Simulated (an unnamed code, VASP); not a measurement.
# Two plane-wave programs on NaI

```
CELL_PARAMETERS angstrom
0.00000 3.23640 3.23640
3.23640 0.00000 3.23640
3.23640 3.23640 0.00000
ATOMIC_POSITIONS crystal
Na 0.00000 0.00000 0.95365
I 0.50000 0.50000 0.50000
```

Alike in both runs: task single point; functional PBE; k mesh 6 × 6 × 6; occupations gaussian, width 0.05 eV; no spin polarisation.

|  | VASP | unnamed code |
| --- | --- | --- |
| version | VASP 6.6.1 | unnamed code |
| potentials or method | VASP PAW PBE potentials, release 64 (Na_pv, I) | scalar-relativistic, plane waves, PAW |
| plane-wave cutoff (eV) | 500 | 420 |
| valence electrons in the cell | 14 | 26 |

```csv
,VASP,unnamed code,unnamed code less VASP
gap on the k mesh at the Fermi level (eV),3.65,3.65,+0.004
least direct gap on the mesh (eV),3.65,3.65,+0.004
pressure (GPa),0.7,0.7,-0.02
"traceless stress, the component that is largest in VASP (GPa)",-0.28,-0.28,+0.002
rms of the force components (eV/Å),0.114,0.114,-0.0008
```

Atom by atom the forces differ by 0.001 eV/Å (rms over components). The functional is the same, so the differences come from potentials, cutoffs and numerics. VASP's potentials hold 14 valence electrons a cell and the unnamed code's 26, so a difference there can come from the potentials and not from the codes.

Spin-orbit coupling is off throughout.

How long it took:

- unnamed code: 3.9 s of wall time on 1 thread of an Arm Neoverse V2, started by `dft run input.yaml --threads 1 --pin off --max-ram 2560MiB --backend cpu --events-out ev --progress --plain --runs-dir out`.

Each run was timed once on a shared host, so it is rough. A run may also have computed things that aren't shown. The unnamed code was a development build. These times show the scale of the cost.
